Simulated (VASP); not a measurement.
Wanted: the native input for a VASP 6.6.1 run.

```yaml
Task: single point
Functional: PBE
Potentials_or_basis: VASP PAW PBE potentials, release 64 (Ga_d, F)
Cutoff: 600 eV
k_mesh: 9 × 9 × 9
Occupations: fermi-dirac, width 0.05 eV
Spin: no spin polarisation
Dipole_correction: no
Further_INCAR_settings: ALGO = Normal; EDIFF = 1e-06; NBANDS = 17
```

The structure of GaF lies in POSCAR:

```
GaF
1.0
    0.0000000000      2.5243544930      2.5243544930
    2.5243544930      0.0000000000      2.5243544930
    2.5243544930      2.5243544930      0.0000000000
Ga F
1 1
Direct
    0.2500000000      0.2500000000      0.2500000000
    0.0000000000      0.0000000000      0.0000000000
```

These files were run (other wordings do the same):

INCAR

```
SYSTEM = GaF
  PREC = Accurate
  ENCUT = 600
  EDIFF = 1E-6
  ISMEAR = -1
  SIGMA = 0.05
  LREAL = .FALSE.
  LASPH = .TRUE.
  NELM = 120
  ALGO = Normal
  ISIF = 2
  LWAVE = .FALSE.
  LCHARG = .TRUE.
  GGA = PE
  LELF = .TRUE.
  LVHAR = .TRUE.
  NBANDS = 17
  GGA_COMPAT = .FALSE.
```

KPOINTS

```
Automatic mesh
0
G
  9 9 9
  0 0 0
```

Potentials or basis: VASP PAW PBE potentials, release 64 (Ga_d, F).

Launch:

```console
$ cat potpaw_PBE.64/Ga_d/POTCAR potpaw_PBE.64/F/POTCAR > POTCAR
$ mpirun -np 1 vasp_std > vasp.out
```

It gave:

| Property | Result |
| --- | --- |
| Pressure | 19.8 GPa |
| Band gap on the k mesh | 0.64 eV |

Caveat: the cell stands under pressure; an odd mesh through Γ misses points on the zone boundary, where band edges can lie.

Wall time 25 s on 1 thread of Intel Xeon 8481C (shared host), peak memory 0.18 GiB.
